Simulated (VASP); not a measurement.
# Cd (I4/mmm) in VASP: notebook

Cd is run at these levels: PBE; tasks: single point.

All numbers are computed with VASP 6.6.1; they aren't measurements. Logs are shortened: lines on timing, memory, paths and dates and some standing lists are left out, and cuts for length are marked.

## 1. The cell of the first run

Symmetry: I4/mmm, No. 139, tetragonal system. Conventional cell: a = 3.753 Å, b = 3.753 Å, c = 3.340 Å, α = 90.00°, β = 90.00°, γ = 90.00°. Within 4.1 Å of Cd (site symmetry 4/mmm) lie 14 Cd at 3.14 to 3.75 Å.

## 2. Single point, PBE (23.52 Å³/atom)

The input, INCAR:

```
SYSTEM = Cd
PREC     = Accurate       ! precision mode
ENCUT    = 520            ! plane-wave cutoff, eV
EDIFF    = 1E-6           ! SCF threshold, eV
ISMEAR   = 0              ! smearing method
SIGMA    = 0.15           ! smearing width, eV
LREAL    = .False.        ! projectors in reciprocal space
LASPH    = .True.         ! aspherical terms in the spheres
NELM     = 60             ! most SCF steps
ALGO     = Normal         ! electronic algorithm
ISIF     = 2              ! what is computed and relaxed
LWAVE    = .False.        ! write WAVECAR
LCHARG   = .False.        ! write CHGCAR
GGA      = PE             ! functional
NBANDS   = 12             ! bands
```

The input, KPOINTS:

```
regular mesh
0
Gamma
  18 18 18
  0 0 0
```

The input, POSCAR:

```
Cd
1.0
    0.0000000000      2.6537909833      1.6697652867
    2.6537909833      0.0000000000      1.6697652867
    2.6537909833      2.6537909833      0.0000000000
Cd
1
Direct
    0.0000000000      0.0000000000      0.0000000000
```

Potentials or basis: VASP PAW PBE potentials, release 64 (Cd).

Launch:

```sh
> cat potpaw_PBE.64/Cd/POTCAR > POTCAR
> mpirun -np 1 vasp_std > vasp.out
```

OUTCAR:

```text
SYSTEM = Cd
   PREC = Accurate
   ENCUT = 520
   EDIFF = 1E-6
   ISMEAR = 0
   LREAL = .False.
   LASPH = .True.
   NELM = 60
   ISIF = 2
   GGA = PE

 ion  position               nearest neighbor table
   1  0.000  0.000  0.000-

  LATTYP: Found a body centered tetragonal cell.
 ALAT       =     3.7530272003
 C/A-ratio  =     0.8898231734

  Lattice vectors:

 A1 = (   0.0000000000,  -2.6537909833,  -1.6697652867)
 A2 = (   0.0000000000,   2.6537909833,  -1.6697652867)
 A3 = (   2.6537909833,   0.0000000000,   1.6697652867)

Analysis of symmetry for initial positions (statically):
=====================================================================
 Subroutine PRICEL returns:
 Original cell was already a primitive cell.

 Routine SETGRP: Setting up the symmetry group for a
 body centered tetragonal supercell.

 Subroutine GETGRP returns: Found 16 space group operations
 (whereof 16 operations were pure point group operations)
 out of a pool of 16 trial point group operations.

The static configuration has the point symmetry D_4h.

Analysis of symmetry for dynamics (positions and initial velocities):
=====================================================================
 Subroutine PRICEL returns:
 Original cell was already a primitive cell.

 Routine SETGRP: Setting up the symmetry group for a
 body centered tetragonal supercell.

 Subroutine GETGRP returns: Found 16 space group operations
 (whereof 16 operations were pure point group operations)
 out of a pool of 16 trial point group operations.

The dynamic configuration has the point symmetry D_4h.

 Subroutine INISYM returns: Found 16 space group operations
 (whereof 16 operations are pure point group operations),
 and found     1 'primitive' translations

----------------------------------------------------------------------------------------

                                     Primitive cell

  volume of cell :      23.5190

  direct lattice vectors                    reciprocal lattice vectors
     0.000000000  2.653790983  1.669765287    -0.188409714  0.188409714  0.299443283
     2.653790983  0.000000000  1.669765287     0.188409714 -0.188409714  0.299443283
     2.653790983  2.653790983  0.000000000     0.188409714  0.188409714 -0.299443283

  length of vectors
     3.135398331  3.135398331  3.753027200     0.400827545  0.400827545  0.400827545

  position of ions in fractional coordinates (direct lattice)
     0.000000000  0.000000000  0.000000000

  ion indices of the primitive-cell ions
   primitive index   ion index
                 1           1

----------------------------------------------------------------------------------------

 KPOINTS: regular mesh

Automatic generation of k-mesh.
 Grid dimensions read from file:
 generate k-points for:   18   18   18

 Generating k-lattice:

  Cartesian coordinates                     Fractional coordinates (reciprocal lattice)
    -0.010467206  0.010467206  0.016635738     0.055555556  0.000000000  0.000000000
     0.010467206 -0.010467206  0.016635738     0.000000000  0.055555556  0.000000000
     0.010467206  0.010467206 -0.016635738    -0.000000000 -0.000000000  0.055555556

  Length of vectors
     0.022268197  0.022268197  0.022268197

  Shift w.r.t. Gamma in fractional coordinates (k-lattice)
     0.000000000  0.000000000  0.000000000

 Subroutine IBZKPT returns following result:
 ===========================================

 Found    480 irreducible k-points:

 Following reciprocal coordinates:
            Coordinates               Weight
  0.000000  0.000000  0.000000      1.000000
  0.055556  0.000000  0.000000      8.000000
  0.111111  0.000000  0.000000      8.000000
  0.166667  0.000000  0.000000      8.000000
  0.222222  0.000000  0.000000      8.000000
  0.277778  0.000000  0.000000      8.000000
[... 16 lines left out ...]
 -0.277778  0.055556  0.000000      8.000000
 -0.222222  0.055556  0.000000      8.000000
 [... further k-points ...]
   k-points           NKPTS =    480   k-points in BZ     NKDIM =    480   number of bands    NBANDS=     12
   number of dos      NEDOS =    301   number of ions     NIONS =      1
   total plane-waves  NPLWV =  16128
   dimension x,y,z NGX =    24 NGY =   24 NGZ =   28
   dimension x,y,z NGXF=    48 NGYF=   48 NGZF=   56
   ions per type =               1
   NGX,Y,Z   is equivalent  to a cutoff of  12.73, 12.73, 12.40 a.u.
   NGXF,Y,Z  is equivalent  to a cutoff of  25.45, 25.45, 24.81 a.u.
 SYSTEM =  Cd
   PREC   = accura    normal or accurate (medium, high low for compatibility)
   ISTART =      0    job   : 0-new  1-cont  2-samecut
   ICHARG =      2    charge: 1-file 2-atom 10-const
   ISPIN  =      1    spin polarized calculation?
   LNONCOLLINEAR =      F non collinear calculations
   LSORBIT =      F    spin-orbit coupling
   LASPH  =      T    aspherical Exc in radial PAW
   ENCUT  =  520.0 eV  38.22 Ry    6.18 a.u.   5.83  5.83  6.98*2*pi/ulx,y,z
   NELM   =     60;   NELMIN=  2; NELMDL= -5     # of ELM steps
   EDIFF  = 0.1E-05   stopping-criterion for ELM
   LREAL  =      F    real-space projection
   EDIFFG = 0.1E-04   stopping-criterion for IOM
   NSW    =      0    number of steps for IOM
   IBRION =     -1    ionic relax: 0-MD 1-quasi-New 2-CG
   NFREE  =      0    steps in history (QN), initial steepest desc. (CG)
   ISIF   =      2    stress and relaxation
   ISYM   =      2    0-nonsym 1-usesym 2-fastsym
   POTIM  = 0.5000    time-step for ionic-motion
   TEBEG  =    0.0;   TEEND  =   0.0 temperature during run
   PSTRESS=    0.0 pullay stress
   NELECT =      12.0000    total number of electrons
   NUPDOWN=      -1.0000    fix difference up-down
   EMIN   =  10.00;   EMAX   =-10.00  energy-range for DOS
   EFERMI =   0.00;   METHOD = LEGACY
   ISMEAR =     0;   SIGMA  =   0.15  broadening in eV -4-tet -1-fermi 0-gaus
   EFERMI_NEDOS =   21; number of points for ismear=-14 and -15
   IALGO  =     38    algorithm
   IMIX   =      4    mixing-type and parameters
     AMIX     =   0.40;   BMIX     =  1.00
     AMIX_MAG =   1.60;   BMIX_MAG =  1.00
  volume/ion in A,a.u.               =      23.52       158.71
  Fermi-wavevector in a.u.,A,eV,Ry     =   1.308164  2.472072 23.283566  1.711294
  Thomas-Fermi vector in A             =   2.438850
   LORBIT       =      0    0 simple, 1 ext, 2 COOP (PROOUT), +10 PAW based schemes
   GGA     = PE    functional components
   LHFCALC =     F    Hartree Fock is set to
   AEXX    =    0.0000 exact exchange contribution
   IVDW    =     0    specifies the selected vdW correction
   LEPSILON=     F    determine dielectric tensor
   LRPA    =     F    only Hartree local field effects (RPA)
 non-spin polarized calculation
 Gauss-broadening in eV      SIGMA  =   0.15
  energy-cutoff  :      520.00
  volume of cell :       23.52
 maximum number of plane-waves:       645
   NGX = 11   NGY = 11   NGZ = 13

 number of electron      12.0000002 magnetization

 Free energy of the ion-electron system (eV)
  ---------------------------------------------------
  ext. energy  EPLUGINS =         0.00000000
  ---------------------------------------------------
  free energy    TOTEN  =        -0.70439264 eV

  energy without entropy =       -0.69955993  energy(sigma->0) =       -0.70197629

 E-fermi :   2.3887     XC(G=0): -10.5952

 val. band max:        2.3717071686   @ k =  -0.3889   0.0556   0.1667
 cond. band min:       2.3929042521   @ k =  -0.1667   0.3889   0.3333
 fundamental gap:      0.0211970834
 Fermi energy:         2.3886941041

 k-point     1 :       0.0000    0.0000    0.0000
  band No.  band energies     occupation
      1      -6.8335      2.00000
      2      -6.6018      2.00000
      3      -6.6018      2.00000
      4      -6.3036      2.00000
      5      -6.0642      2.00000
      6      -5.9251      2.00000
      7      15.9025      0.00000
      8      15.9025      0.00000
      9      18.5628      0.00000
     10      18.5628      0.00000
     11      18.8890      0.00000
     12      18.9908      0.00000

 k-point     2 :       0.0556    0.0000    0.0000
  band No.  band energies     occupation
      1      -6.8231      2.00000
      2      -6.6019      2.00000
      3      -6.5968      2.00000
      4      -6.2962      2.00000
      5      -6.0733      2.00000
      6      -5.8430      2.00000
      7      15.6435      0.00000
      8      15.6563      0.00000
      9      17.4002      0.00000
     10      18.1328      0.00000
     11      18.3600      0.00000
     12      18.7744      0.00000

 k-point     3 :       0.1111    0.0000    0.0000
  band No.  band energies     occupation
      1      -6.8089      2.00000
      2      -6.6128      2.00000
      3      -6.5656      2.00000
      4      -6.2765      2.00000
      5      -6.0982      2.00000
      6      -5.5849      2.00000
      7      15.0060      0.00000
      8      15.0240      0.00000
      9      15.2474      0.00000
     10      17.3692      0.00000
     11      17.5560      0.00000
     12      18.9390      0.00000

 k-point     4 :       0.1667    0.0000    0.0000
  band No.  band energies     occupation
      1      -6.8216      2.00000
      2      -6.6515      2.00000
      3      -6.4806      2.00000
      4      -6.2432      2.00000
      5      -6.1283      2.00000
      6      -5.1415      2.00000
      7      12.9309      0.00000
      8      14.1857      0.00000
      9      14.3214      0.00000
     10      16.6543      0.00000
     11      16.8446      0.00000
     12      19.2894      0.00000

 k-point     5 :       0.2222    0.0000    0.0000
  band No.  band energies     occupation
      1      -6.8612      2.00000
      2      -6.7224      2.00000
      3      -6.3474      2.00000
      4      -6.1958      2.00000
      5      -6.1530      2.00000
      6      -4.5152      2.00000
      7      10.7064      0.00000
      8      13.3124      0.00000
      9      13.5594      0.00000
     10      16.0799      0.00000
     11      16.2889      0.00000
     12      19.7735      0.00000
[... 228 lines left out ...]
      1      -6.9705      2.00000
      2      -6.9565      2.00000
      3      -6.1977      2.00000
      4      -6.1044      2.00000
      5      -5.8952      2.00000
      6      -1.6484      2.00000
      7       4.9580      0.00000
      8      10.6302      0.00000
      9      11.4276      0.00000
     10      15.8238      0.00000
     11      16.1095      0.00000
     12      22.3434      0.00000

 k-point    22 :      -0.3333    0.0556    0.0000
  band No.  band energies     occupation
      1      -6.9283      2.00000
      2      -6.8728      2.00000
      3      -6.1848      2.00000
      4      -6.1676      2.00000
      5      -6.0268      2.00000
      6      -2.7657      2.00000
      7       6.8593      0.00000
      8      11.0688      0.00000
      9      11.7679      0.00000
     10      16.1701      0.00000
     11      16.4016      0.00000
     12      21.9185      0.00000

 k-point    23 :      -0.2778    0.0556    0.0000
  band No.  band energies     occupation
      1      -6.8798      2.00000
      2      -6.7750      2.00000
      3      -6.2337      2.00000
      4      -6.1815      2.00000
      5      -6.1694      2.00000
      6      -3.7192      2.00000
      7       8.8872      0.00000
      8      11.6650      0.00000
      9      12.2381      0.00000
     10      16.6271      0.00000
     11      16.7909      0.00000
     12      20.8113      0.00000

 k-point    24 :      -0.2222    0.0556    0.0000
  band No.  band energies     occupation
      1      -6.8341      2.00000
      2      -6.6815      2.00000
      3      -6.3356      2.00000
      4      -6.2896      2.00000
      5      -6.1526      2.00000
      6      -4.5004      2.00000
      7      11.0208      0.00000
      8      12.3808      0.00000
      9      12.8219      0.00000
     10      17.1919      0.00000
     11      17.2750      0.00000
     12      19.8862      0.00000

 [... further k-points ...]

------------------------ aborting loop because EDIFF is reached ----------------------------------------

  FORCE on cell =-STRESS in cart. coord.  units (eV):
  Direction    XX          YY          ZZ          XY          YZ          ZX
  --------------------------------------------------------------------------------------
  -------------------------------------------------------------------------------------
  Total        0.0808472      0.0808472     -0.2338266      0.0000000      0.0000000      0.0000000
  in kB        5.5075305      5.5075305    -15.9288917      0.0000000      0.0000000      0.0000000
  external PRESSURE =      -1.6379435 kB  Pullay stress =       0.0000000 kB

 VOLUME and BASIS-vectors are now :
 -----------------------------------------------------------------------------
  energy-cutoff  :      520.00
  volume of cell :       23.52
      direct lattice vectors                 reciprocal lattice vectors
     0.000000000  2.653790983  1.669765287    -0.188409714  0.188409714  0.299443283
     2.653790983  0.000000000  1.669765287     0.188409714 -0.188409714  0.299443283
     2.653790983  2.653790983  0.000000000     0.188409714  0.188409714 -0.299443283

 POSITION                                       TOTAL-FORCE (eV/Angst)
 -----------------------------------------------------------------------------------
      0.00000      0.00000      0.00000         0.000000      0.000000      0.000000
 -----------------------------------------------------------------------------------
    total drift:                               -0.000000     -0.000000      0.000000

  FREE ENERGIE OF THE ION-ELECTRON SYSTEM (eV)
  ---------------------------------------------------
  free  energy   TOTEN  =        -0.7043926377 eV

  energy  without entropy=       -0.6995599336  energy(sigma->0) =       -0.70197629
```

Run time: 32 s. Hardware: 1 thread of Intel Xeon 6975P-C (Granite Rapids), shared host; peak memory 0.24 GiB.

Results:

```
Free energy            : -0.7044 eV
Pressure               : -0.2 GPa
Band gap on the k mesh : zero (bands 6 and 7 overlap by 4.45 eV)
```

Stress tensor (GPa, compression positive):
```
 0.55  0.00  0.00
 0.00  0.55  0.00
 0.00  0.00 -1.59
```

## 3. Single point, PBE (23.52 Å³/atom)

The input, INCAR:

```
PREC = Accurate
ENCUT = 520
EDIFF = 1E-7
ISMEAR = 0
SIGMA = 0.15
LREAL = False
LASPH = True
NELM = 60
ALGO = Normal
ISIF = 2
LWAVE = False
LCHARG = True
GGA = PE
LELF = True
LVHAR = True
NBANDS = 12
```

The input, KPOINTS:

```
regular mesh
0
Gamma
  18 18 18
```

The input, POSCAR:

```
Cd
1.0
    0.0000000000      2.3941585331      2.0515544470
    2.3941585331      0.0000000000      2.0515544470
    2.3941585331      2.3941585331      0.0000000000
Cd
1
Direct
    0.0000000000      0.0000000000      0.0000000000
```

Potentials or basis: VASP PAW PBE potentials, release 64 (Cd).

Launch:

```sh
> cat potpaw_PBE.64/Cd/POTCAR > POTCAR
> mpirun -np 1 vasp_std > vasp.out
```

OUTCAR:

```text
PREC = Accurate
   ENCUT = 520
   EDIFF = 1E-7
   ISMEAR = 0
   LREAL = False
   LASPH = True
   NELM = 60
   ISIF = 2
   GGA = PE

 ion  position               nearest neighbor table
   1  0.000  0.000  0.000-

  LATTYP: Found a body centered tetragonal cell.
 ALAT       =     3.3858514680
 C/A-ratio  =     1.2118396016

  Lattice vectors:

 A1 = (   0.0000000000,  -2.3941585331,  -2.0515544470)
 A2 = (   0.0000000000,   2.3941585331,  -2.0515544470)
 A3 = (   2.3941585331,   0.0000000000,   2.0515544470)

Analysis of symmetry for initial positions (statically):
=====================================================================
 Subroutine PRICEL returns:
 Original cell was already a primitive cell.

 Routine SETGRP: Setting up the symmetry group for a
 body centered tetragonal supercell.

 Subroutine GETGRP returns: Found 16 space group operations
 (whereof 16 operations were pure point group operations)
 out of a pool of 16 trial point group operations.

The static configuration has the point symmetry D_4h.

[... 166 lines left out ...]
  band No.  band energies     occupation
      1      -6.7326      2.00000
      2      -6.7326      2.00000
      3      -6.4519      2.00000
      4      -6.3721      2.00000
      5      -6.1106      2.00000
      6      -5.9295      2.00000
      7      16.2568      0.00000
      8      16.6584      0.00000
      9      16.7869      0.00000
     10      16.7869      0.00000
     11      19.7759      0.00000
     12      20.1618      0.00000
[... 331 lines left out ...]
 k-point    24 :      -0.2222    0.0556    0.0000
  band No.  band energies     occupation
      1      -6.7933      2.00000
      2      -6.6763      2.00000
      3      -6.3815      2.00000
      4      -6.3051      2.00000
      5      -6.1364      2.00000
      6      -4.4190      2.00000
      7       9.0571      0.00000
      8      14.7643      0.00000
      9      15.2371      0.00000
     10      15.7305      0.00000
     11      17.5630      0.00000
     12      17.7130      0.00000

 [... further k-points ...]

------------------------ aborting loop because EDIFF is reached ----------------------------------------

  FORCE on cell =-STRESS in cart. coord.  units (eV):
  Direction    XX          YY          ZZ          XY          YZ          ZX
  --------------------------------------------------------------------------------------
  -------------------------------------------------------------------------------------
  Total       -0.1846311     -0.1846311      0.1234350      0.0000000      0.0000000      0.0000000
  in kB      -12.5775631    -12.5775631      8.4087203      0.0000000      0.0000000      0.0000000
  external PRESSURE =      -5.5821353 kB  Pullay stress =       0.0000000 kB

 VOLUME and BASIS-vectors are now :
 -----------------------------------------------------------------------------
  energy-cutoff  :      520.00
  volume of cell :       23.52
      direct lattice vectors                 reciprocal lattice vectors
     0.000000000  2.394158533  2.051554447    -0.208841642  0.208841642  0.243717636
     2.394158533  0.000000000  2.051554447     0.208841642 -0.208841642  0.243717636
     2.394158533  2.394158533  0.000000000     0.208841642  0.208841642 -0.243717636

 POSITION                                       TOTAL-FORCE (eV/Angst)
 -----------------------------------------------------------------------------------
      0.00000      0.00000      0.00000        -0.000000      0.000000      0.000000
 -----------------------------------------------------------------------------------
    total drift:                               -0.000000     -0.000000      0.000000

  FREE ENERGIE OF THE ION-ELECTRON SYSTEM (eV)
  ---------------------------------------------------
  free  energy   TOTEN  =        -0.7194802873 eV

  energy  without entropy=       -0.7150474588  energy(sigma->0) =       -0.71726387
```

stdout:

```text
POSCAR found type information on POSCAR Cd
 POSCAR found :  1 types and       1 ions
 scaLAPACK will be used
 LDA part: xc-table for (Slater+PW92), standard interpolation
 POSCAR, INCAR and KPOINTS ok, starting setup
 FFT: planning ... GRIDC
 FFT: planning ... GRID_SOFT
 FFT: planning ... GRID
 WAVECAR not read
 entering main loop
```

Wall time 32 s (1 thread of Intel Xeon 6975P-C (Granite Rapids), shared host); peak memory 0.24 GiB.

Results:

* Free energy: -0.7195 eV
* Pressure: -0.6 GPa
* Band gap on the k mesh: zero (bands 6 and 7 overlap by 3.36 eV)

Levels at points of the mesh, in eV from the Fermi level:
| k point | band 2 | band 3 | band 4 | band 5 | band 6 | band 7 | band 8 | band 9 | band 10 | band 11 |
| --- | --- | --- | --- | --- | --- | --- | --- | --- | --- | --- |
| (0.00, 0.00, 0.00) | -9.07 | -8.79 | -8.71 | -8.45 | -8.27 | 13.92 | 14.32 | 14.45 | 14.45 | 17.44 |
| (0.50, 0.00, 0.00) | -9.15 | -8.77 | -8.37 | -8.18 | -2.01 | -1.36 | 10.37 | 11.12 | 14.41 | 15.06 |
| (0.50, 0.50, 0.00) | -9.45 | -8.27 | -8.17 | -8.17 | 0.86 | 3.22 | 5.03 | 5.03 | 8.77 | 9.21 |
| (0.50, 0.00, 0.50) | -9.42 | -8.33 | -8.33 | -8.10 | -1.22 | 0.12 | 7.26 | 7.76 | 11.44 | 11.58 |

The gap in the log of VASP goes by the Fermi energy; the results here count the filled bands.